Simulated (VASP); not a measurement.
# CaI2 in VASP: notebook

CaI2 is run at these levels: PBE+D3(BJ); tasks: single point.

Program: VASP 6.6.1. These are calculated values, not measurements. Logs are shortened: lines on timing, memory, paths and dates and some standing lists are left out, and cuts for length are marked.

## (1) The cell of the first run

The cell holds a slab with vacuum, 3 atoms: a = 4.059 Å, b = 4.059 Å, c = 21.811 Å, α = 90.00°, β = 90.00°, γ = 120.00°.

## (2) Single point, PBE+D3(BJ)

The input, INCAR:

```
PREC = Accurate ; ENCUT = 400
EDIFF = 1E-6 ; ISMEAR = 0
SIGMA = 0.05 ; LREAL = F
LASPH = T ; NELM = 120
ALGO = Normal ; ISIF = 2
LWAVE = F ; LCHARG = F
LDIPOL = T ; IDIPOL = 3
DIPOL = 0.5 0.5 0.500 ; GGA = PE
IVDW = 12 ; NBANDS = 19
GGA_COMPAT = F ; NELMDL = -8
```

The input, KPOINTS:

```
Automatic mesh
0
Gamma
  9 9 1
```

The input, POSCAR:

```
CaI2
1.0
    4.0589145600      0.0000000000      0.0000000000
   -2.0294572800      3.5151231200      0.0000000000
    0.0000000000      0.0000000000     21.8105975278
Ca I
1 2
Direct
    0.0000000000      0.0000000000      0.5000000000
    0.3333333300      0.6666666700      0.5873565596
    0.3333333300      0.6666666700      0.4126434404
```

Potentials or basis: VASP PAW PBE potentials, release 64 (Ca_sv, I).

Started as:

```bash
cat potpaw_PBE.64/Ca_sv/POTCAR potpaw_PBE.64/I/POTCAR > POTCAR
mpirun -np 1 vasp_std > vasp.out
```

OUTCAR:

```text
PREC = Accurate
   ENCUT = 400
   EDIFF = 1E-6
   ISMEAR = 0
   LREAL = F
   LASPH = T
   NELM = 120
   ISIF = 2
   GGA = PE
   IVDW = 12
   NELMDL = -8
 IVDW          = 12

 ion  position               nearest neighbor table
   1  0.000  0.000  0.500-   2 3.02   3 3.02   2 3.02   3 3.02   2 3.02   3 3.02
   2  0.333  0.667  0.587-   1 3.02   1 3.02   1 3.02
   3  0.333  0.667  0.413-   1 3.02   1 3.02   1 3.02

  LATTYP: Found a hexagonal cell.
 ALAT       =     4.0589145600
 C/A-ratio  =     5.3735049618

  Lattice vectors:

 A1 = (   4.0589145600,   0.0000000000,   0.0000000000)
 A2 = (  -2.0294572800,   3.5151231200,   0.0000000000)
 A3 = (   0.0000000000,   0.0000000000,  21.8105975278)

Analysis of symmetry for initial positions (statically):
=====================================================================
 Subroutine PRICEL returns:
 Original cell was already a primitive cell.

 Routine SETGRP: Setting up the symmetry group for a
 hexagonal supercell.

 Subroutine GETGRP returns: Found 12 space group operations
 (whereof 12 operations were pure point group operations)
 out of a pool of 24 trial point group operations.

The static configuration has the point symmetry D_3h.

Analysis of symmetry for dynamics (positions and initial velocities):
=====================================================================
 Subroutine PRICEL returns:
 Original cell was already a primitive cell.

 Routine SETGRP: Setting up the symmetry group for a
 hexagonal supercell.

 Subroutine GETGRP returns: Found 12 space group operations
 (whereof 12 operations were pure point group operations)
 out of a pool of 24 trial point group operations.

The dynamic configuration has the point symmetry D_3h.

 Subroutine INISYM returns: Found 12 space group operations
 (whereof 12 operations are pure point group operations),
 and found     1 'primitive' translations

----------------------------------------------------------------------------------------

                                     Primitive cell

  volume of cell :     311.1845

  direct lattice vectors                    reciprocal lattice vectors
     4.058914560  0.000000000  0.000000000     0.246371286  0.142242528  0.000000000
    -2.029457280  3.515123120  0.000000000     0.000000000  0.284485057  0.000000000
     0.000000000  0.000000000 21.810597528     0.000000000  0.000000000  0.045849271

  length of vectors
[... 76 lines left out ...]
   NFREE  =      0    steps in history (QN), initial steepest desc. (CG)
   ISIF   =      2    stress and relaxation
   ISYM   =      2    0-nonsym 1-usesym 2-fastsym
   POTIM  = 0.5000    time-step for ionic-motion
   TEBEG  =    0.0;   TEEND  =   0.0 temperature during run
   PSTRESS=    0.0 pullay stress
   NELECT =      24.0000    total number of electrons
   NUPDOWN=      -1.0000    fix difference up-down
   EMIN   =  10.00;   EMAX   =-10.00  energy-range for DOS
   EFERMI =   0.00;   METHOD = LEGACY
   ISMEAR =     0;   SIGMA  =   0.05  broadening in eV -4-tet -1-fermi 0-gaus
   EFERMI_NEDOS =   21; number of points for ismear=-14 and -15
   IALGO  =     38    algorithm
   IMIX   =      4    mixing-type and parameters
     AMIX     =   0.40;   BMIX     =  1.00
     AMIX_MAG =   1.60;   BMIX_MAG =  1.00
  volume/ion in A,a.u.               =     103.73       699.99
  Fermi-wavevector in a.u.,A,eV,Ry     =   0.696850  1.316855  6.606986  0.485600
  Thomas-Fermi vector in A             =   1.780014
   LORBIT       =      0    0 simple, 1 ext, 2 COOP (PROOUT), +10 PAW based schemes
   GGA     = PE    functional components
   LHFCALC =     F    Hartree Fock is set to
   AEXX    =    0.0000 exact exchange contribution
   IVDW    =    12    specifies the selected vdW correction
   LEPSILON=     F    determine dielectric tensor
   LRPA    =     F    only Hartree local field effects (RPA)
 non-spin polarized calculation
 Gauss-broadening in eV      SIGMA  =   0.05
  energy-cutoff  :      400.00
  volume of cell :      311.18
 maximum number of plane-waves:      5735
 NGX is ok and might be reduce to    28
   NGX = 13   NGY = 13   NGZ = 71

 number of electron      23.9999995 magnetization

 dipolmoment           0.000000      0.000000      0.000000 electrons x Angstroem

 Free energy of the ion-electron system (eV)
  ---------------------------------------------------
  ext. energy  EPLUGINS =         0.00000000
  ---------------------------------------------------
  free energy    TOTEN  =        -9.26994266 eV

  energy without entropy =       -9.26994266  energy(sigma->0) =       -9.26994266

 E-fermi :  -3.0519     XC(G=0):  -3.2928

 val. band max:       -3.2722854854   @ k =   0.0000   0.0000   0.0000
 cond. band min:      -0.3811028570   @ k =   0.4444  -0.0000   0.0000
 fundamental gap:      2.8911826284
 Fermi energy:        -3.0518845118

 k-point     1 :       0.0000    0.0000    0.0000
  band No.  band energies     occupation
      1     -42.8250      2.00000
      2     -23.8729      2.00000
      3     -23.8694      2.00000
      4     -23.8694      2.00000
      5     -15.1164      2.00000
      6     -14.6708      2.00000
[... 241 lines left out ...]
      6     -14.2763      2.00000
[... 11 lines left out ...]
     18       3.4418      0.00000
     19       3.5153      0.00000

------------------------ aborting loop because EDIFF is reached ----------------------------------------

 vacuum level on the upper side and lower side of the slab       (xc-potential included)        -0.137        -0.137

 Edisp (eV)   -0.75946

 E8    (eV) :    -0.3717

  FORCE on cell =-STRESS in cart. coord.  units (eV):
  Direction    XX          YY          ZZ          XY          YZ          ZX
  --------------------------------------------------------------------------------------
  -------------------------------------------------------------------------------------
  Total       3.02116     3.02116     2.52105     0.00000     0.00000     0.00000
  in kB      15.55485    15.55485    12.97999     0.00000     0.00000     0.00000
  external pressure =       14.70 kB  Pullay stress =        0.00 kB

 VOLUME and BASIS-vectors are now :
 -----------------------------------------------------------------------------
  energy-cutoff  :      400.00
  volume of cell :      311.18
      direct lattice vectors                 reciprocal lattice vectors
     4.058914560  0.000000000  0.000000000     0.246371286  0.142242528  0.000000000
    -2.029457280  3.515123120  0.000000000     0.000000000  0.284485057  0.000000000
     0.000000000  0.000000000 21.810597528     0.000000000  0.000000000  0.045849271

 POSITION                                       TOTAL-FORCE (eV/Angst)
 -----------------------------------------------------------------------------------
      0.00000      0.00000     10.90530         0.000000     -0.000000      0.000000
     -0.00000      2.34342     12.81060         0.000000     -0.000000      0.667437
     -0.00000      2.34342      9.00000        -0.000000      0.000000     -0.667437
 -----------------------------------------------------------------------------------
    total drift:                                0.000021     -0.000012      0.000000

  FREE ENERGIE OF THE ION-ELECTRON SYSTEM (eV)
  ---------------------------------------------------
  free  energy   TOTEN  =       -10.0293977669 eV

  energy  without entropy=      -10.0293977669  energy(sigma->0) =      -10.02939777

 vacuum level on the upper side and lower side of the slab         2.887         2.887
```

Wall time 96 s (1 thread of Intel Xeon 8481C, shared host); peak memory 0.34 GiB.

What came out:

- Free energy: -10.0294 eV
- Largest force: 0.667 eV/Å
- Band gap on the k mesh: 2.89 eV (least direct gap 3.50 eV)
- Dispersion energy per atom: -0.253 eV

Forces in eV/Å, atoms in the order of the input:
```
Ca   0.000  0.000  0.000
I    0.000  0.000  0.667
I    0.000  0.000 -0.667
```

Levels at points of the mesh, in eV from the valence-band top:
| k point | band 10 | band 11 | band 12 | band 13 | band 14 | band 15 |
| --- | --- | --- | --- | --- | --- | --- |
| (0.00, 0.00, 0.00) | -0.34 | 0.00 | 0.00 | 3.94 | 4.62 | 4.92 |

Caveat: spin-orbit coupling is left out, which moves the levels of the heavy elements.

## (3) Single point, PBE+D3(BJ)

This run uses another cell than the first one.

The input, INCAR:

```
  PREC = Accurate
  ENCUT = 400
  EDIFF = 1E-6
  ISMEAR = 0
  SIGMA = 0.05
  LREAL = F
  LASPH = T
  NELM = 120
  ALGO = Normal
  ISIF = 2
  LWAVE = F
  LCHARG = T
  LDIPOL = T
  IDIPOL = 3
  DIPOL = 0.5 0.5 0.500
  GGA = PE
  IVDW = 12
  LELF = T
  LVHAR = T
  LVACPOTAV = T
  NBANDS = 19
  GGA_COMPAT = F
  NELMDL = -8
```

KPOINTS is that of step 2.

The input, POSCAR:

```
CaI2
1.0
    4.2825974588      0.0000000000      0.0000000000
   -2.1412987294      3.7088381935      0.0000000000
    0.0000000000      0.0000000000     21.8105975278
Ca I
1 2
Direct
    0.0000000000      0.0000000000      0.5000016800
    0.3333333333      0.6666666667      0.5895291992
    0.3333333333      0.6666666667      0.4104691208
```

Potentials or basis: VASP PAW PBE potentials, release 64 (Ca_sv, I).

Started as:

```bash
cat potpaw_PBE.64/Ca_sv/POTCAR potpaw_PBE.64/I/POTCAR > POTCAR
mpirun -np 1 vasp_std > vasp.out
```

It took 1.8 min on 1 thread of Intel Xeon 8481C, shared host; peak memory 0.32 GiB.

It converged, with:

```yaml
Free_energy: -10.2236 eV
Largest_force: 0.020 eV/Å
Band_gap_on_the_k_mesh: 3.20 eV (least direct gap 3.53 eV)
Dispersion_energy_per_atom: -0.222 eV
```

Forces in eV/Å, atoms in the order of the input:
```
Ca   0.000  0.000  0.000
I    0.000  0.000  0.020
I    0.000  0.000 -0.020
```

Levels at points of the mesh, in eV from the valence-band top:
```
           k point  band 10  band 11  band 12  band 13  band 14  band 15
(0.00, 0.00, 0.00)    -0.30     0.00     0.00     4.16     4.32     4.83
```

Caveat: spin-orbit coupling is left out, which moves the levels of the heavy elements.

## (4) Single point, PBE+D3(BJ)

This run uses another cell than the first one.

INCAR, as its differences from that of step 3:

```diff
@@ -11,3 +11,3 @@
   LWAVE = F
-  LCHARG = T
+  LCHARG = F
   LDIPOL = T
@@ -17,5 +17,2 @@
   IVDW = 12
-  LELF = T
-  LVHAR = T
-  LVACPOTAV = T
   NBANDS = 19
```

The input, KPOINTS:

```
regular mesh
0
Gamma
  9 9 1
```

The input, POSCAR:

```
CaI2
1.0
    4.2825974588      0.0000000000      0.0000000000
   -2.1412987294      3.7088381935      0.0000000000
    0.0000000000      0.0000000000     21.9054073030
Ca I
1 2
Direct
    0.0000000000      0.0000000000      0.5000025091
    0.3333333333      0.6666666667      0.5891425402
    0.3333333333      0.6666666667      0.4108574598
```

Started as:

```bash
cat potpaw_PBE.64/Ca_sv/POTCAR potpaw_PBE.64/I/POTCAR > POTCAR
mpirun -np 1 vasp_std > vasp.out
```

Run time: 91 s. Hardware: 1 thread of Intel Xeon 8481C, shared host; peak memory 0.34 GiB.

Results (log left out):

```yaml
Free_energy: -10.2236 eV
Largest_force: 0.019 eV/Å
Band_gap_on_the_k_mesh: 3.20 eV (least direct gap 3.53 eV)
Dispersion_energy_per_atom: -0.222 eV
```

Forces on the atoms (eV/Å):
```
Ca   0.000  0.000  0.000
I    0.000  0.000  0.019
I    0.000  0.000 -0.019
```

Levels at points of the mesh, in eV from the valence-band top:
```tsv
k point	band 9	band 10	band 11	band 12	band 13	band 14	band 15	band 16
(0.00, 0.00, 0.00)	-0.30	-0.30	0.00	0.00	4.16	4.32	4.83	4.83
```

Caveat: spin-orbit coupling is left out, which moves the levels of the heavy elements.

## (5) Single point, PBE+D3(BJ)

This run uses another cell than the first one.

The input, INCAR:

```
SYSTEM = CaI2
  PREC = Accurate
  ENCUT = 400
  EDIFF = 1E-6
  ISMEAR = 0
  SIGMA = 0.05
  LREAL = .FALSE.
  LASPH = .TRUE.
  NELM = 120
  ALGO = Normal
  ISIF = 2
  LWAVE = .FALSE.
  LCHARG = .FALSE.
  LDIPOL = .TRUE.
  IDIPOL = 3
  DIPOL = 0.5 0.5 0.500
  GGA = PE
  IVDW = 12
  NBANDS = 19
  GGA_COMPAT = .FALSE.
  NELMDL = -8
```

The input, KPOINTS:

```
Automatic mesh
0
G
  24 24 1
  0 0 0
```

POSCAR is that of step 4.

Potentials or basis: VASP PAW PBE potentials, release 64 (Ca_sv, I).

Started as:

```bash
cat potpaw_PBE.64/Ca_sv/POTCAR potpaw_PBE.64/I/POTCAR > POTCAR
mpirun -np 1 vasp_std > vasp.out
```

OUTCAR:

```text
SYSTEM = CaI2
   PREC = Accurate
   ENCUT = 400
   EDIFF = 1E-6
   ISMEAR = 0
   LREAL = .FALSE.
   LASPH = .TRUE.
   NELM = 120
   ISIF = 2
   GGA = PE
   IVDW = 12
   NELMDL = -8
 IVDW          = 12

 ion  position               nearest neighbor table
   1  0.000  0.000  0.500-   2 3.15   2 3.15   2 3.15   3 3.15   3 3.15   3 3.15
   2  0.333  0.667  0.589-   1 3.15   1 3.15   1 3.15
   3  0.333  0.667  0.411-   1 3.15   1 3.15   1 3.15

  LATTYP: Found a hexagonal cell.
 ALAT       =     4.2825974588
 C/A-ratio  =     5.1149816236

  Lattice vectors:

 A1 = (   4.2825974588,   0.0000000000,   0.0000000000)
 A2 = (  -2.1412987294,   3.7088381935,   0.0000000000)
 A3 = (   0.0000000000,   0.0000000000,  21.9054073030)

Analysis of symmetry for initial positions (statically):
=====================================================================
 Subroutine PRICEL returns:
 Original cell was already a primitive cell.

 Routine SETGRP: Setting up the symmetry group for a
 hexagonal supercell.

 Subroutine GETGRP returns: Found 12 space group operations
 (whereof 12 operations were pure point group operations)
 out of a pool of 24 trial point group operations.
[... 172 lines left out ...]
 fundamental gap:      3.1853463802
 Fermi energy:        -3.4886630711

 k-point     1 :       0.0000    0.0000    0.0000
  band No.  band energies     occupation
      1     -43.6641      2.00000
      2     -24.6785      2.00000
      3     -24.6785      2.00000
      4     -24.6476      2.00000
      5     -15.1505      2.00000
      6     -14.8153      2.00000
[... 505 lines left out ...]
      6     -14.5786      2.00000
[... 11 lines left out ...]
     18       1.9828      0.00000
     19       2.9757      0.00000

 [... further k-points ...]

------------------------ aborting loop because EDIFF is reached ----------------------------------------

 vacuum level on the upper side and lower side of the slab       (xc-potential included)        -0.159        -0.156

 Edisp (eV)   -0.66671

 E8    (eV) :    -0.3260

  FORCE on cell =-STRESS in cart. coord.  units (eV):
  Direction    XX          YY          ZZ          XY          YZ          ZX
  --------------------------------------------------------------------------------------
  -------------------------------------------------------------------------------------
  Total       0.13401     0.13401     0.05690     0.00000    -0.00000     0.00000
  in kB       0.61709     0.61709     0.26200     0.00000    -0.00000     0.00000
  external pressure =        0.50 kB  Pullay stress =        0.00 kB

 VOLUME and BASIS-vectors are now :
 -----------------------------------------------------------------------------
  energy-cutoff  :      400.00
  volume of cell :      347.93
      direct lattice vectors                 reciprocal lattice vectors
     4.282597459  0.000000000  0.000000000     0.233503151  0.134813107  0.000000000
    -2.141298729  3.708838194  0.000000000     0.000000000  0.269626214  0.000000000
     0.000000000  0.000000000 21.905407303     0.000000000  0.000000000  0.045650829

 POSITION                                       TOTAL-FORCE (eV/Angst)
 -----------------------------------------------------------------------------------
      0.00000      0.00000     10.95276         0.000000      0.000000      0.000000
     -0.00000      2.47256     12.90541        -0.000000      0.000000      0.019356
     -0.00000      2.47256      9.00000         0.000000     -0.000000     -0.019356
 -----------------------------------------------------------------------------------
    total drift:                                0.000000     -0.000000     -0.065902

  FREE ENERGIE OF THE ION-ELECTRON SYSTEM (eV)
  ---------------------------------------------------
  free  energy   TOTEN  =       -10.2235748538 eV

  energy  without entropy=      -10.2235748538  energy(sigma->0) =      -10.22357485

 vacuum level on the upper side and lower side of the slab         2.634         2.638
```

OSZICAR:

```text
N       E                     dE             d eps       ncg     rms          rms(c)
DAV:   1     0.123182078503E+03    0.12318E+03   -0.88293E+03  2990   0.750E+02
DAV:   2     0.368010810877E+01   -0.11950E+03   -0.11691E+03  3101   0.174E+02
DAV:   3    -0.937362335930E+01   -0.13054E+02   -0.13019E+02  4238   0.483E+01
[... 15 lines left out ...]
DAV:  19    -0.955685571361E+01   -0.14578E-04   -0.11108E-06  2930   0.578E-03    0.121E-03
DAV:  20    -0.955686173760E+01   -0.60240E-05   -0.22526E-07  2701   0.268E-03    0.250E-03
DAV:  21    -0.955686570975E+01   -0.39722E-05   -0.62461E-08  2454   0.139E-03    0.101E-03
DAV:  22    -0.955686897473E+01   -0.32650E-05   -0.82661E-08  2473   0.105E-03    0.870E-04
DAV:  23    -0.955686966055E+01   -0.68583E-06   -0.12383E-08  2349   0.485E-04
   1 F= -.10223575E+02 E0= -.10223575E+02  d E =-.493475E-22
```

Wall time 6.1 min (1 thread of Intel Xeon 8481C, shared host); peak memory 0.5 GiB.

What came out:

```yaml
Free_energy: -10.2236 eV
Largest_force: 0.019 eV/Å
Band_gap_on_the_k_mesh: 3.19 eV (least direct gap 3.50 eV)
Dispersion_energy_per_atom: -0.222 eV
```

Forces in eV/Å, atoms in the order of the input:
```
Ca   0.000  0.000  0.000
I    0.000  0.000  0.019
I    0.000  0.000 -0.019
```

Caveat: spin-orbit coupling is left out, which moves the levels of the heavy elements.

## (6) The runs side by side

```csv
cell,k mesh,gap on the mesh (eV),largest force (eV/Å)
"a = 4.059, b = 4.059, c = 21.811 Å, angles 90.0, 90.0, 120.0°, 3 atoms, atomic positions A",9 × 9 × 1,2.89,0.67
"a = 4.283, b = 4.283, c = 21.811 Å, angles 90.0, 90.0, 120.0°, 3 atoms, atomic positions B",9 × 9 × 1,3.20,0.02
"a = 4.283, b = 4.283, c = 21.905 Å, angles 90.0, 90.0, 120.0°, 3 atoms, atomic positions B",9 × 9 × 1,3.20,0.02
"a = 4.283, b = 4.283, c = 21.905 Å, angles 90.0, 90.0, 120.0°, 3 atoms, atomic positions B",24 × 24 × 1,3.19,0.02
```

Alike in all rows: task single point; level PBE+D3(BJ); potentials or basis VASP PAW PBE potentials, release 64 (Ca_sv, I); no spin polarisation; cutoff (eV) 400; smearing gaussian 0.05 eV.

Caveats: spin-orbit coupling is left out, which moves the levels of the heavy elements.

Absolute energies hang on the potentials; compare differences alone.
